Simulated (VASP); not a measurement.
Input of a VASP 6.6.1 run:

File INCAR:

```
ALGO = Normal
EDIFF = 1E-6
ENCUT = 520
GGA = PE
ISIF = 2
ISMEAR = 0
ISYM = 0
IVDW = 12
LASPH = T
LCHARG = F
LREAL = F
LWAVE = F
NBANDS = 23
NELM = 80
PREC = Accurate
SIGMA = 0.005
```

File KPOINTS:

```
k-points
0
Gamma
  1 1 1
```

Contents of POSCAR:

```
ZnH6C2
1.0
   14.0000000000      0.0000000000      0.0000000000
    0.0000000000     14.5000000000      0.0000000000
    0.0000000000      0.0000000000     15.6193090117
Zn C H
1 2 6
Direct
    0.4995530111      0.4999089786      0.4996430015
    0.4995675734      0.4998628561      0.6231693649
    0.4995644824      0.4999477841      0.3761173179
    0.4263175509      0.4995754189      0.6485116790
    0.5364505807      0.4387368761      0.6484687925
    0.5359538190      0.5612450253      0.6485119460
    0.5728261190      0.5001511721      0.3508008751
    0.4631172093      0.4386028250      0.3507665319
    0.4627659250      0.5611120243      0.3507986307
```

Potentials or basis: VASP PAW PBE potentials, release 64 (Zn, C, H).

Command:

```sh
$ cat potpaw_PBE.64/Zn/POTCAR potpaw_PBE.64/C/POTCAR potpaw_PBE.64/H/POTCAR > POTCAR
$ mpirun -np 1 vasp_gam > vasp.out
```

Estimate the dispersion energy per atom.

-0.014 eV.

Predict the largest force.

0.037 eV/Å.

What does it give for the gap between the frontier levels?

5.21 eV.

Forces on the atoms (eV/Å):
```
Zn  -0.001  0.000  0.000
C    0.000  0.000  0.037
C    0.000  0.000 -0.037
H   -0.022  0.000  0.007
H    0.011 -0.019  0.007
H    0.011  0.019  0.007
H    0.022  0.000 -0.007
H   -0.011 -0.019 -0.007
H   -0.011  0.019 -0.007
```

Timing: the PBE+D3(BJ) single point behind this (9 atoms in its input) took 3.2 min on one MPI rank of AMD EPYC 9R45 (Zen 5). The host was shared, so the time is rough.
